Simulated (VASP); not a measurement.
MgI2: relaxation of cell and atoms with PBEsol

The system is MgI2, a slab with vacuum.

```
Mg I
1.0
     4.20651    0.00000    0.00000
    -2.10326    3.64295    0.00000
     0.00000    0.00000   30.41472
Mg I
1 2
Direct
  0.00000 0.00000 0.29591
  0.33333 0.66667 0.35091
  0.66667 0.33333 0.24091
```

| Item | Value |
| --- | --- |
| Program | VASP 6.6.1 |
| Task | relaxation of cell and atoms |
| Functional | PBEsol |
| Potentials or basis | VASP PAW PBE potentials, release 64 (Mg, I) |
| Cutoff | 500 eV |
| k mesh | 6 × 6 × 1 |
| Occupations | fermi-dirac, width 0.02 eV |
| Spin | no spin polarisation |
| Dipole correction | yes |
| Further INCAR settings | ALGO = Normal; EDIFF = 1e-07; NELMDL = -8; IBRION = 2; EDIFFG = -0.005; NSW = 80; ISIF = 3 |

| Quantity | Value |
| --- | --- |
| Relaxed cell | a = 4.130 Å, b = 4.130 Å, c = 30.415 Å, α = 90.00°, β = 90.00°, γ = 120.00° |
| Space group after relaxing (to 0.1 Å) | P-3m1 (No. 164) |
| Energy gained by relaxing | 5.8 meV/atom |
| Ionic steps | 7 |
| Band gap on the k mesh | 3.61 eV (least direct gap 4.06 eV) |

Step by step:
```csv
step,energy change (eV),largest force (eV/Å),pressure (GPa),volume (Å³)
1,0.0000,0.1564,-0.26,466.08
2,-0.0167,0.0218,-0.05,453.02
3,-0.0175,0.0138,0.00,449.82
4,-0.0175,0.0175,0.01,449.50
5,-0.0175,0.0124,0.00,449.57
6,-0.0175,0.0024,-0.01,449.72
7,-0.0175,0.0012,0.00,449.36
```

Final structure:
```
Mg I
1.0
     4.13040    0.00000    0.00000
    -2.06520    3.57703    0.00000
     0.00000    0.00000   30.41472
Mg I
1 2
Direct
  0.00000 0.00000 0.29591
  0.33333 0.66667 0.35071
  0.66667 0.33333 0.24111
```

Levels at points of the mesh, in eV from the valence-band top:
```tsv
k point	band 5	band 6	band 7	band 8	band 9	band 10	band 11	band 12
(0.00, 0.00, 0.00)	-0.29	-0.29	0.00	0.00	4.06	4.82	6.05	6.09
(0.50, 0.00, 0.00)	-1.43	-1.21	-0.75	-0.48	3.61	5.38	5.55	6.55
```

Wall time 7.2 min on 1 thread of Intel(R) Xeon(R) Platinum 8259CL CPU @ 2.50GHz (Skylake/Cascade Lake), on a shared host, peak memory 0.55 GiB.

Caveat: the relaxation moved the vacuum too, so the length across it says nothing of the material; the PAW data sets were made with another functional, which shifts forces and pressure a little; spin-orbit coupling is left out, which moves the levels of the heavy elements.
